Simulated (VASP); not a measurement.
# BaTiO3 in VASP: further runs

BaTiO3 is run at these levels: LDA, PBEsol; tasks: single point.

All numbers are computed with VASP 6.6.1; they aren't measurements. Logs are shortened: lines on timing, memory, paths and dates and some standing lists are left out, and cuts for length are marked.

## Step 1: The cell of the first run

The typed cell holds 5 atoms: a = 3.946 Å, b = 3.945 Å, c = 3.945 Å, α = 89.94°, β = 90.06°, γ = 90.07°.

## Step 2: Single point, LDA

File INCAR:

```
SYSTEM = BaTiO3
PREC = Accurate
ENCUT = 520
EDIFF = 1E-6
ISMEAR = -1
SIGMA = 0.05
LREAL = .False.
LASPH = .True.
NELM = 80
ALGO = Normal
ISIF = 2
LWAVE = .False.
LCHARG = .False.
NBANDS = 28
```

File KPOINTS:

```
Automatic mesh
0
Gamma
  6 6 6
  0 0 0
```

File POSCAR:

```
BaTiO3
1.0
    3.9457510654     -0.0022894843     -0.0022327675
   -0.0022894843      3.9452075780      0.0021767994
   -0.0022327675      0.0021767994      3.9448051159
Ba Ti O
1 1 3
Direct
    0.4952982023      0.5046287489      0.5045738787
    0.9866572358      0.0131828373      1.0130452149
    0.5087425400     -0.0045724549     -0.0045263409
    0.0046369611      0.4913677658     -0.0045598491
    0.0046650608      0.9953931029      0.4914671064
```

Potentials or basis: VASP PAW LDA potentials, release 64 (Ba_sv, Ti_sv, O).

Run with:

```console
$ cat potpaw_LDA.64/Ba_sv/POTCAR potpaw_LDA.64/Ti_sv/POTCAR potpaw_LDA.64/O/POTCAR > POTCAR
$ mpirun -np 1 vasp_std > vasp.out
```

OUTCAR:

```text
SYSTEM = BaTiO3
   PREC = Accurate
   ENCUT = 520
   EDIFF = 1E-6
   ISMEAR = -1
   LREAL = .False.
   LASPH = .True.
   NELM = 80
   ISIF = 2

 ion  position               nearest neighbor table
   1  0.495  0.505  0.505-   5 2.74   4 2.74   3 2.74   4 2.79   3 2.79   5 2.79   3 2.79   5 2.79
                             4 2.79   3 2.84   4 2.84   5 2.84   2 3.36   2 3.40   2 3.40   2 3.40
   2  0.987  0.013  0.013-   3 1.89   4 1.89   5 1.89   5 2.06   4 2.06   3 2.06   1 3.36   1 3.40
                             1 3.40   1 3.40   1 3.43   1 3.44   1 3.44   1 3.48
   3  0.509  0.995  0.995-   2 1.89   2 2.06   1 2.74   1 2.79   1 2.79   1 2.84
   4  0.005  0.491  0.995-   2 1.89   2 2.06   1 2.74   1 2.79   1 2.79   1 2.84
   5  0.005  0.995  0.491-   2 1.89   2 2.06   1 2.74   1 2.79   1 2.79   1 2.84

  LATTYP: Found a triclinic cell.
 ALAT       =     5.5760030278
 B/A-ratio  =     0.7074612996
 C/A-ratio  =     1.0000913796
 COS(alpha) =     0.0000201232
 COS(beta)  =     0.4999909612
 COS(gamma) =     0.7066802535

  Lattice vectors:

 A1 = (   0.0000567168,  -3.9430307786,   3.9426283165)
 A2 = (  -0.0022327675,   0.0021767994,   3.9448051159)
 A3 = (  -3.9434615811,  -3.9429180937,   0.0000559681)

Analysis of symmetry for initial positions (statically):
=====================================================================
 Subroutine PRICEL returns:
 Original cell was already a primitive cell.

 Routine SETGRP: Setting up the symmetry group for a
 triclinic supercell.

 Subroutine GETGRP returns: Found  1 space group operations
 (whereof  1 operations were pure point group operations)
 out of a pool of  2 trial point group operations.

The static configuration has the point symmetry C_1 .

Analysis of symmetry for dynamics (positions and initial velocities):
=====================================================================
 Subroutine PRICEL returns:
 Original cell was already a primitive cell.

 Routine SETGRP: Setting up the symmetry group for a
 triclinic supercell.

 Subroutine GETGRP returns: Found  1 space group operations
 (whereof  1 operations were pure point group operations)
 out of a pool of  2 trial point group operations.

The dynamic configuration has the point symmetry C_1 .

 Subroutine INISYM returns: Found  1 space group operations
 (whereof  1 operations are pure point group operations),
 and found     1 'primitive' translations

----------------------------------------------------------------------------------------

                                     Primitive cell

  volume of cell :      61.4080

  direct lattice vectors                    reciprocal lattice vectors
     3.945751065 -0.002289484 -0.002232767     0.253437341  0.000146996  0.000143365
    -0.002289484  3.945207578  0.002176799     0.000146996  0.253472250 -0.000139786
    -0.002232767  0.002176799  3.944805116     0.000143365 -0.000139786  0.253498106

  length of vectors
     3.945752361  3.945208843  3.944806348     0.253437424  0.253472331  0.253498185

  position of ions in fractional coordinates (direct lattice)
     0.495298202  0.504628749  0.504573879
     0.986657236  0.013182837  0.013045215
     0.508742540  0.995427545  0.995473659
     0.004636961  0.491367766  0.995440151
     0.004665061  0.995393103  0.491467106

  ion indices of the primitive-cell ions
   primitive index   ion index
                 1           1
                 2           2
                 3           3
                 4           4
                 5           5

----------------------------------------------------------------------------------------

 KPOINTS: Automatic mesh

Automatic generation of k-mesh.
 Grid dimensions read from file:
 generate k-points for:    6    6    6

 Generating k-lattice:

  Cartesian coordinates                     Fractional coordinates (reciprocal lattice)
     0.042239557  0.000024499  0.000023894     0.166666667 -0.000000000  0.000000000
     0.000024499  0.042245375 -0.000023298    -0.000000000  0.166666667  0.000000000
     0.000023894 -0.000023298  0.042249684     0.000000000 -0.000000000  0.166666667

  Length of vectors
     0.042239571  0.042245388  0.042249697

  Shift w.r.t. Gamma in fractional coordinates (k-lattice)
     0.000000000  0.000000000  0.000000000

 Subroutine IBZKPT returns following result:
 ===========================================

 Found    112 irreducible k-points:

 Following reciprocal coordinates:
            Coordinates               Weight
  0.000000  0.000000  0.000000      1.000000
  0.166667 -0.000000  0.000000      2.000000
  0.333333 -0.000000  0.000000      2.000000
  0.500000 -0.000000  0.000000      1.000000
 -0.000000  0.166667  0.000000      2.000000
  0.166667  0.166667 -0.000000      2.000000
[... 16 lines left out ...]
  0.333333 -0.000000  0.166667      2.000000
  0.500000 -0.000000  0.166667      2.000000
 [... further k-points ...]
   k-points           NKPTS =    112   k-points in BZ     NKDIM =    112   number of bands    NBANDS=     28
   number of dos      NEDOS =    301   number of ions     NIONS =      5
   total plane-waves  NPLWV =  27000
   dimension x,y,z NGX =    30 NGY =   30 NGZ =   30
   dimension x,y,z NGXF=    60 NGYF=   60 NGZF=   60
   ions per type =               1   1   3
   NGX,Y,Z   is equivalent  to a cutoff of  12.64, 12.64, 12.64 a.u.
   NGXF,Y,Z  is equivalent  to a cutoff of  25.28, 25.28, 25.29 a.u.
 SYSTEM =  BaTiO3
   PREC   = accura    normal or accurate (medium, high low for compatibility)
   ISTART =      0    job   : 0-new  1-cont  2-samecut
   ICHARG =      2    charge: 1-file 2-atom 10-const
   ISPIN  =      1    spin polarized calculation?
   LNONCOLLINEAR =      F non collinear calculations
   LSORBIT =      F    spin-orbit coupling
   LASPH  =      T    aspherical Exc in radial PAW
   ENCUT  =  520.0 eV  38.22 Ry    6.18 a.u.   7.34  7.34  7.33*2*pi/ulx,y,z
   NELM   =     80;   NELMIN=  2; NELMDL= -5     # of ELM steps
   EDIFF  = 0.1E-05   stopping-criterion for ELM
   LREAL  =      F    real-space projection
[... 7 lines left out ...]
   TEBEG  =    0.0;   TEEND  =   0.0 temperature during run
   PSTRESS=    0.0 pullay stress
   NELECT =      40.0000    total number of electrons
   NUPDOWN=      -1.0000    fix difference up-down
   EMIN   =  10.00;   EMAX   =-10.00  energy-range for DOS
   EFERMI =   0.00;   METHOD = LEGACY
   ISMEAR =    -1;   SIGMA  =   0.05  broadening in eV -4-tet -1-fermi 0-gaus
   EFERMI_NEDOS =   21; number of points for ismear=-14 and -15
   IALGO  =     38    algorithm
   IMIX   =      4    mixing-type and parameters
     AMIX     =   0.40;   BMIX     =  1.00
     AMIX_MAG =   1.60;   BMIX_MAG =  1.00
  volume/ion in A,a.u.               =      12.28        82.88
  Fermi-wavevector in a.u.,A,eV,Ry     =   1.419123  2.681753 27.400897  2.013909
  Thomas-Fermi vector in A             =   2.540176
   LORBIT       =      0    0 simple, 1 ext, 2 COOP (PROOUT), +10 PAW based schemes
   GGA     = CA    functional components
   LHFCALC =     F    Hartree Fock is set to
   AEXX    =    0.0000 exact exchange contribution
   IVDW    =     0    specifies the selected vdW correction
   LEPSILON=     F    determine dielectric tensor
   LRPA    =     F    only Hartree local field effects (RPA)
 non-spin polarized calculation
  energy-cutoff  :      520.00
  volume of cell :       61.41
 maximum number of plane-waves:      1671
 NGX is ok and might be reduce to    30

 number of electron      40.0000000 magnetization

 Free energy of the ion-electron system (eV)
  ---------------------------------------------------
  ext. energy  EPLUGINS =         0.00000000
  ---------------------------------------------------
  free energy    TOTEN  =       -44.15903498 eV

  energy without entropy =      -44.15903498  energy(sigma->0) =      -44.15903498

 E-fermi :   4.9117     XC(G=0): -11.9530

 val. band max:        3.8399089177   @ k =   0.5000   0.5000   0.5000
 cond. band min:       5.9069382536   @ k =   0.0000   0.0000   0.0000
 fundamental gap:      2.0670293359
 Fermi energy:         4.9116755901

 k-point     1 :       0.0000    0.0000    0.0000
  band No.  band energies     occupation
      1     -51.7038      2.00000
      2     -28.3687      2.00000
      3     -28.3681      2.00000
      4     -28.3612      2.00000
      5     -20.7203      2.00000
      6     -12.8032      2.00000
[... 20 lines left out ...]
     27       8.8063      0.00000
     28      11.5233      0.00000

 k-point     2 :       0.1667   -0.0000    0.0000
  band No.  band energies     occupation
      1     -51.7034      2.00000
      2     -28.3842      2.00000
      3     -28.3675      2.00000
      4     -28.3622      2.00000
      5     -20.6822      2.00000
      6     -12.8467      2.00000
[... 20 lines left out ...]
     27       9.3822      0.00000
     28      12.1913      0.00000

 k-point     3 :       0.3333   -0.0000    0.0000
  band No.  band energies     occupation
      1     -51.7027      2.00000
      2     -28.4178      2.00000
      3     -28.3661      2.00000
      4     -28.3611      2.00000
      5     -20.6040      2.00000
      6     -13.0352      2.00000
[... 20 lines left out ...]
     27      10.7279      0.00000
     28      12.3047      0.00000

 k-point     4 :       0.5000   -0.0000    0.0000
  band No.  band energies     occupation
      1     -51.7024      2.00000
      2     -28.4345      2.00000
      3     -28.3654      2.00000
      4     -28.3604      2.00000
      5     -20.5638      2.00000
      6     -13.1506      2.00000
[... 578 lines left out ...]
     27       9.9292      0.00000
     28      12.3860      0.00000

 k-point    23 :       0.3333   -0.0000    0.1667
  band No.  band energies     occupation
      1     -51.7024      2.00000
      2     -28.4168      2.00000
      3     -28.3803      2.00000
      4     -28.3627      2.00000
      5     -20.5766      2.00000
      6     -12.9234      2.00000
[... 20 lines left out ...]
     27      11.2581      0.00000
     28      12.7230      0.00000

 k-point    24 :       0.5000   -0.0000    0.1667
  band No.  band energies     occupation
      1     -51.7020      2.00000
      2     -28.4333      2.00000
      3     -28.3796      2.00000
      4     -28.3621      2.00000
      5     -20.5404      2.00000
      6     -13.0061      2.00000
[... 20 lines left out ...]
     27      12.1303      0.00000
     28      12.6556      0.00000

 [... further k-points ...]

------------------------ aborting loop because EDIFF is reached ----------------------------------------

  FORCE on cell =-STRESS in cart. coord.  units (eV):
  Direction    XX          YY          ZZ          XY          YZ          ZX
  --------------------------------------------------------------------------------------
  -------------------------------------------------------------------------------------
  Total        0.9241284      0.9240829      0.9223126      0.0064826     -0.0050632      0.0056530
  in kB       24.1111654     24.1099807     24.0637921      0.1691359     -0.1321013      0.1474917
  external PRESSURE =      24.0949794 kB  Pullay stress =       0.0000000 kB

 VOLUME and BASIS-vectors are now :
 -----------------------------------------------------------------------------
  energy-cutoff  :      520.00
  volume of cell :       61.41
      direct lattice vectors                 reciprocal lattice vectors
     3.945751065 -0.002289484 -0.002232767     0.253437341  0.000146996  0.000143365
    -0.002289484  3.945207578  0.002176799     0.000146996  0.253472250 -0.000139786
    -0.002232767  0.002176799  3.944805116     0.000143365 -0.000139786  0.253498106

 POSITION                                       TOTAL-FORCE (eV/Angst)
 -----------------------------------------------------------------------------------
      1.95204      1.99083      1.99044         0.019904     -0.019294     -0.019026
      3.89304      0.04978      0.04929         0.042299     -0.041384     -0.040383
      2.00287      3.92817      3.92798        -0.044200      0.008544      0.008372
      0.01495      1.94070      3.92788        -0.008837      0.043438      0.008744
      0.01503      3.92809      1.94090        -0.009165      0.008697      0.042292
 -----------------------------------------------------------------------------------
    total drift:                                0.000782     -0.000803     -0.000793

  FREE ENERGIE OF THE ION-ELECTRON SYSTEM (eV)
  ---------------------------------------------------
  free  energy   TOTEN  =       -44.1590349839 eV

  energy  without entropy=      -44.1590349838  energy(sigma->0) =      -44.15903498
```

Run time: 2.8 min. Hardware: 1 thread of Intel Xeon Platinum 8488C (Sapphire Rapids), shared host; peak memory 0.28 GiB.

Results:

- Free energy: -44.1590 eV
- Pressure: 2.4 GPa
- Largest force: 0.072 eV/Å
- Band gap on the k mesh: 2.07 eV (least direct gap 2.30 eV)

Forces on the atoms (eV/Å):
```
Ba   0.020 -0.019 -0.019
Ti   0.042 -0.041 -0.040
O   -0.044  0.009  0.008
O   -0.009  0.043  0.009
O   -0.009  0.009  0.042
```

Levels at points of the mesh, in eV from the valence-band top:
| k point | band 17 | band 18 | band 19 | band 20 | band 21 | band 22 | band 23 | band 24 |
| --- | --- | --- | --- | --- | --- | --- | --- | --- |
| (0.00, 0.00, 0.00) | -1.17 | -0.34 | -0.24 | -0.23 | 2.07 | 2.07 | 2.18 | 4.52 |
| (0.50, 0.00, 0.00) | -1.87 | -1.78 | -0.86 | -0.77 | 2.26 | 3.81 | 3.87 | 4.51 |
| (0.00, 0.50, 0.00) | -1.87 | -1.78 | -0.86 | -0.77 | 2.27 | 3.81 | 3.87 | 4.51 |
| (0.50, 0.50, 0.00) | -1.65 | -0.85 | -0.83 | -0.10 | 3.86 | 3.87 | 4.24 | 5.29 |
| (0.00, 0.00, 0.50) | -1.87 | -1.77 | -0.86 | -0.77 | 2.27 | 3.81 | 3.87 | 4.51 |
| (0.50, 0.00, 0.50) | -1.65 | -0.85 | -0.83 | -0.10 | 3.86 | 3.87 | 4.24 | 5.29 |
| (0.00, 0.50, 0.50) | -1.65 | -0.85 | -0.83 | -0.10 | 3.86 | 3.87 | 4.24 | 5.29 |
| (0.50, 0.50, 0.50) | -2.34 | -0.01 | -0.01 | 0.00 | 4.48 | 4.56 | 4.56 | 6.80 |

Caveat: spin-orbit coupling is left out, which moves the levels of the heavy elements. A k mesh can miss the band edges.

## Step 3: Single point, PBEsol

This run uses another cell than the first one, of 12.70 Å³/atom.

Edit INCAR of step 2 so:

```diff
@@ -8,3 +8,3 @@
 LASPH = .True.
-NELM = 80
+NELM = 60
 ALGO = Normal
@@ -13,2 +13,3 @@
 LCHARG = .False.
+GGA = PS
 NBANDS = 28
```

KPOINTS is that of step 2.

File POSCAR:

```
BaTiO3
1.0
    3.9888546067     -0.0046619546     -0.0048764003
   -0.0046619546      3.9891957834      0.0049144807
   -0.0048764003      0.0049144807      3.9903064029
Ba Ti O
1 1 3
Direct
    0.4937717863      0.5062592724      0.5063575616
    0.9826145201      0.0174528493      1.0176564266
    0.5121038615     -0.0057989434     -0.0058552520
    0.0057724896      0.4878444276     -0.0058434753
    0.0057373425      0.9942423941      0.4876847492
```

Potentials or basis: VASP PAW PBE potentials, release 64 (Ba_sv, Ti_sv, O).

Run with:

```console
$ cat potpaw_PBE.64/Ba_sv/POTCAR potpaw_PBE.64/Ti_sv/POTCAR potpaw_PBE.64/O/POTCAR > POTCAR
$ mpirun -np 1 vasp_std > vasp.out
```

Wall time 3 min (1 thread of Intel Xeon Platinum 8488C (Sapphire Rapids), shared host); peak memory 0.31 GiB.

The run converged. Its results:

```yaml
Free_energy: -42.0035 eV
Pressure: 2.0 GPa
Largest_force: 0.068 eV/Å
Band_gap_on_the_k_mesh: 2.27 eV (least direct gap 2.63 eV)
```

Forces in eV/Å, atoms in the order of the input:
```
Ba   0.021 -0.021 -0.022
Ti   0.039 -0.039 -0.040
O   -0.041  0.010  0.010
O   -0.010  0.041  0.010
O   -0.010  0.010  0.042
```

Levels at points of the mesh, in eV from the valence-band top:
```csv
k point,band 17,band 18,band 19,band 20,band 21,band 22,band 23,band 24
"(0.00, 0.00, 0.00)",-1.10,-0.49,-0.36,-0.36,2.27,2.27,2.42,4.50
"(0.50, 0.00, 0.00)",-1.79,-1.68,-0.95,-0.82,2.46,3.78,3.88,4.47
"(0.00, 0.50, 0.00)",-1.79,-1.68,-0.95,-0.82,2.46,3.78,3.88,4.47
"(0.50, 0.50, 0.00)",-1.64,-0.89,-0.85,-0.09,3.85,3.86,4.20,5.10
"(0.00, 0.00, 0.50)",-1.79,-1.68,-0.94,-0.82,2.45,3.78,3.87,4.47
"(0.50, 0.00, 0.50)",-1.64,-0.89,-0.85,-0.10,3.85,3.86,4.20,5.10
"(0.00, 0.50, 0.50)",-1.64,-0.89,-0.85,-0.10,3.85,3.86,4.20,5.11
"(0.50, 0.50, 0.50)",-2.35,-0.02,-0.02,0.00,4.36,4.49,4.50,6.59
```

Caveat: the PAW data sets were made with another functional, which shifts forces and pressure a little; spin-orbit coupling is left out, which moves the levels of the heavy elements.
